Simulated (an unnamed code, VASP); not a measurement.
## HfNb2Si2O2 in VASP and in the unnamed code

```
CELL_PARAMETERS angstrom
-2.04829 2.04829 5.98864
2.04829 -2.04829 5.98864
2.04829 2.04829 -5.98864
ATOMIC_POSITIONS crystal
Hf 0.00000 0.00000 0.00000
Nb 0.75000 0.25000 0.50000
Nb 0.25000 0.75000 0.50000
Si 0.59483 0.59483 0.00000
Si 0.40517 0.40517 0.00000
O 0.82036 0.82036 0.00000
O 0.17964 0.17964 0.00000
```

Alike in both runs: functional PBE; k mesh 4 × 4 × 4; occupations gaussian, width 0.1 eV; no spin polarisation.

The unnamed code relaxed the structure, and its values are those at the end. VASP's run is a single point on that final structure, the one shown.

```csv
,VASP,unnamed code
version,VASP 6.6.1,unnamed code
potentials or method,"VASP PAW PBE potentials, release 64 (Hf_pv, Nb_sv, Si, O)","scalar-relativistic, plane waves, PAW"
plane-wave cutoff (eV),520,420
valence electrons in the cell,56,72
```

The unnamed code gave:

| Property | Result |
| --- | --- |
| gap on the k mesh at the Fermi level (eV) | none |
| pressure (GPa) | 0.1 |
| rms of the force components (eV/Å) | 0.001 |

Estimate VASP's values.

gap on the k mesh at the Fermi level (eV): none; pressure (GPa): -0.6; rms of the force components (eV/Å): 0.034.

A gap of «none» marks a metal or a gap that the smearing closes. VASP's potentials hold 56 valence electrons a cell and the unnamed code's 72, so a difference there can come from the potentials and not from the codes.

The k mesh is coarse, so the values compare programs but aren't converged. Spin-orbit coupling is off throughout.

Cost of the runs:

|  | VASP | unnamed code |
| --- | --- | --- |
| wall time | not given | 264 s |
| run on | 1 core | 1 thread |
| processor | Intel Xeon Platinum 8488C (Sapphire Rapids) | Intel Xeon at 2.5 GHz (Skylake/Cascade Lake) |
| launch command | `mpirun -np 1 vasp_std > vasp.out` | `dft run input.yaml --threads 1 --pin off --max-ram 2560MiB --backend cpu --events-out ev --progress --plain --runs-dir out` |

Each run was timed once on a host shared with other jobs, which can slow it. The unnamed code's time covers its whole relaxation, of 18 steps. The unnamed code was a development build. These times show the scale of the cost.
